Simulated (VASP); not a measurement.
Runs of VASP 6.6.1 on ZrN. The structure is that of space group Fm-3m (No. 225), or close to it. The cells are those of the table. 

```tsv
cell	gap on the mesh (eV)	pressure (GPa)
a = 3.295 Å, angles 60.0°, 2 atoms	none	(a)
a = 3.231 Å, angles 60.0°, 2 atoms	none	-2.6
a = 3.263 Å, angles 60.0°, 2 atoms	none	-9.9
a = 3.198 Å, angles 60.0°, 2 atoms	none	6.0
a = 3.327 Å, angles 60.0°, 2 atoms	none	(b)
```

Alike in all rows: task single point; level PBEsol; potentials or basis VASP PAW PBE potentials, release 64 (Zr_sv, N); no spin polarisation; k mesh 11 × 11 × 11; cutoff (eV) 600; smearing methfessel-paxton 0.1 eV.

Question: Fill in the values left out.

Answer: (a) -16.1; (b) -21.3.

Caveats: the PAW data sets were made with another functional, which shifts forces and pressure a little; an odd number of electrons without spin polarisation forces a metal; a magnetic or distorted state may lie lower; the cell stands under tension (at least some runs); the cell stands under pressure (at least some runs).

A k mesh can miss the band edges, and the runs leave out spin-orbit coupling on Zr.

A gap of «none» marks levels without a gap at the run's occupations.

Timing: 5 timed runs behind this (PBEsol single point; inputs of 2 atoms) took 46 to 55 s of wall time each (median 46 s), on one MPI rank of Intel Xeon 8259CL. Launch command: `mpirun -np 1 vasp_std > vasp.out`. The hosts were shared, so the times are rough.
